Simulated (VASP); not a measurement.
Crystal: TiSe2.

```
Se Ti
1.0
     3.48821    0.00000    0.00000
    -1.74411    3.02088    0.00000
     0.00000    0.00000    5.92285
Se Ti
2 1
Direct
  0.66667 0.33333 0.74480
  0.33333 0.66667 0.25520
  0.00000 0.00000 0.00000
```

Base run:

| Property | Result |
| --- | --- |
| Program | VASP 6.6.1 |
| Functional | BLYP |
| Potentials or basis | VASP PAW PBE potentials, release 64 (Se, Ti_sv) |
| Cutoff | 500 eV |
| k mesh | 9 × 9 × 5 |
| Occupations | fermi-dirac, width 0.05 eV |
| Spin | no spin polarisation |

Its results: band gap on the k mesh zero (bands 12 and 13 overlap by 0.58 eV); pressure 10.4 GPa; largest force 0.652 eV/Å.

Q: The run is repeated on the same cell with these changes: functional from BLYP to LDA; potentials or basis from VASP PAW PBE potentials, release 64 (Se, Ti_sv) to VASP PAW LDA potentials, release 64 (Se, Ti_sv). What comes out?

A: Band gap on the k mesh zero (bands 12 and 13 overlap by 0.65 eV); pressure -1.2 GPa; largest force 0.166 eV/Å.

Caveats: the cell stands under pressure (at least some runs); the PAW data sets were made with another functional, which shifts forces and pressure a little (at least some runs); this functional lacks dispersion, which binds the layers, so the pressure and a relaxed spacing across them are unreliable (at least some runs).

Wall time of the runs with 3 atoms in the input: BLYP single point, 50 s on one MPI rank of AMD EPYC 9R45 (Zen 5); LDA single point, 95 s on one MPI rank of Intel Xeon 8259CL. Launch command: `mpirun -np 1 vasp_std > vasp.out`. The times give a sense of scale, and aren't a controlled comparison. The hosts were shared, so the times are rough.
